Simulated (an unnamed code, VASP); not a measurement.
One calculation of TiC2, two programs

```
Ti C
1.0
     0.00000    3.03942    4.25737
     2.04590    0.00000    4.25737
     2.04590    3.03942    0.00000
Ti C
2 4
Direct
  0.00000 0.00000 0.00000
  0.25000 0.25000 0.25000
  0.58877 0.58877 0.41123
  0.41123 0.41123 0.58877
  0.66123 0.66123 0.83877
  0.83877 0.83877 0.66123
```

Alike in both runs: functional PBE; k mesh 12 × 12 × 12; occupations gaussian, width 0.1 eV; no spin polarisation.

The unnamed code relaxed the structure, and its values are those at the end. VASP's run is a single point on that final structure, the one shown.

|  | VASP | unnamed code |
| --- | --- | --- |
| version | VASP 6.6.1 | unnamed code |
| potentials or method | VASP PAW PBE potentials, release 64 (Ti_sv, C), cutoff 520 eV | scalar-relativistic, plane waves, PAW |
| valence electrons in the cell | 40 | 40 |

The unnamed code gave:

```
gap on the k mesh at the Fermi level (eV) : none
pressure (GPa)                            : 0.0
rms of the force components (eV/Å)        : 0.000
```

Which values does VASP return?

gap on the k mesh at the Fermi level (eV): none; pressure (GPa): 0.3; rms of the force components (eV/Å): 0.020.

A gap of «none» marks a metal or a gap that the smearing closes. With one functional, cell and mesh, what is left measures potentials, basis and numerics.

Run times:

|  | unnamed code | VASP |
| --- | --- | --- |
| wall time | 170 s | not given |
| run on | 1 thread | 1 core |
| processor | Arm Neoverse V2 | Intel Xeon Platinum 8259CL (Skylake/Cascade Lake) |
| launch command | `dft run input.yaml --threads 1 --pin off --max-ram 2560MiB --backend cpu --events-out ev --progress --plain --runs-dir out` | `mpirun -np 1 vasp_std > vasp.out` |

Each time is that of a single run on a shared host, so it is rough. The unnamed code's time covers its whole relaxation, of 9 steps. The unnamed code was a development build. These times show the scale of the cost.
